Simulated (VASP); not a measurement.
Set up this calculation in VASP 6.6.1, as the native input.

```yaml
Task: single point
Functional: LDA
Potentials_or_basis: VASP PAW LDA potentials, release 64 (Sb, Au)
Cutoff: 500 eV
k_mesh: 5 × 5 × 5
Occupations: fermi-dirac, width 0.1 eV
Spin: no spin polarisation
Dipole_correction: no
Further_INCAR_settings: ALGO = Normal; EDIFF = 1e-06; NBANDS = 21
```

The structure of Sb3Au lies in POSCAR:

```
Sb3Au
1.0
   -2.9154007731      2.9154007731      2.9154007731
    2.9154007731     -2.9154007731      2.9154007731
    2.9154007731      2.9154007731     -2.9154007731
Sb Au
3 1
Direct
    0.0000000000      0.5000000000      0.5000000000
    0.5000000000      0.0000000000      0.5000000000
    0.5000000000      0.5000000000      0.0000000000
    0.0000000000      0.0000000000      0.0000000000
```

These files were run (other wordings do the same):

INCAR

```
SYSTEM = Sb3Au
  ALGO = Normal
  EDIFF = 1E-6
  ENCUT = 500
  GGA = CA
  GGA_COMPAT = .FALSE.
  ISIF = 2
  ISMEAR = -1
  LASPH = .TRUE.
  LCHARG = .FALSE.
  LREAL = .FALSE.
  LWAVE = .FALSE.
  NBANDS = 21
  NELM = 120
  PREC = Accurate
  SIGMA = 0.1
```

KPOINTS

```
k-points
0
G
  5 5 5
  0 0 0
```

Potentials or basis: VASP PAW LDA potentials, release 64 (Sb, Au).

Launch:

```bash
$ cat potpaw_LDA.64/Sb/POTCAR potpaw_LDA.64/Au/POTCAR > POTCAR
$ mpirun -np 1 vasp_std > vasp.out
```

It gave:

- Pressure: 0.3 GPa
- Band gap on the k mesh: zero (bands 13 and 14 overlap by 3.20 eV)

Caveat: spin-orbit coupling is left out, which moves the levels of the heavy elements.

Run time: 22 s on 1 thread of Intel Xeon 8481C (shared host), peak memory 0.2 GiB.
